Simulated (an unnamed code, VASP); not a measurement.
GaN: VASP beside the unnamed code

```
CELL_PARAMETERS angstrom
0.00000 2.25350 2.25350
2.25350 0.00000 2.25350
2.25350 2.25350 0.00000
ATOMIC_POSITIONS crystal
Ga 0.03328 0.03328 0.87258
N 0.75000 0.75000 0.75000
```

Alike in both runs: task single point; functional PBE; k mesh 10 × 10 × 10; occupations gaussian, width 0.05 eV; no spin polarisation.

|  | VASP | unnamed code |
| --- | --- | --- |
| version | VASP 6.6.1 | unnamed code |
| potentials or method | VASP PAW PBE potentials, release 64 (Ga_d, N), cutoff 520 eV | scalar-relativistic, plane waves, PAW |
| valence electrons in the cell | 18 | 18 |

VASP gave:

| Item | Value |
| --- | --- |
| gap on the k mesh at the Fermi level (eV) | 1.42 |
| least direct gap on the mesh (eV) | 1.42 |
| pressure (GPa) | 11.1 |
| traceless stress, the component that is largest in VASP (GPa) | 7.01 |
| rms of the force components (eV/Å) | 1.144 |

Question: What did the unnamed code give for the same quantities?

Answer: gap on the k mesh at the Fermi level (eV): 1.41; least direct gap on the mesh (eV): 1.41; pressure (GPa): 11.3; traceless stress, the component that is largest in VASP (GPa): 7.21; rms of the force components (eV/Å): 1.159.

Atom by atom the forces differ by 0.016 eV/Å (rms over components).

Run times:

- unnamed code: 6 s of wall time on 1 thread of an Intel Xeon Platinum 8375C (Ice Lake), started by `dft run input.yaml --threads 1 --pin off --max-ram 2560MiB --backend cpu --events-out ev --progress --plain --runs-dir out`.

Each time is that of a single run on a shared host, so it is rough. A time includes anything else that the run computed. The unnamed code was a development build. These times show the scale of the cost.
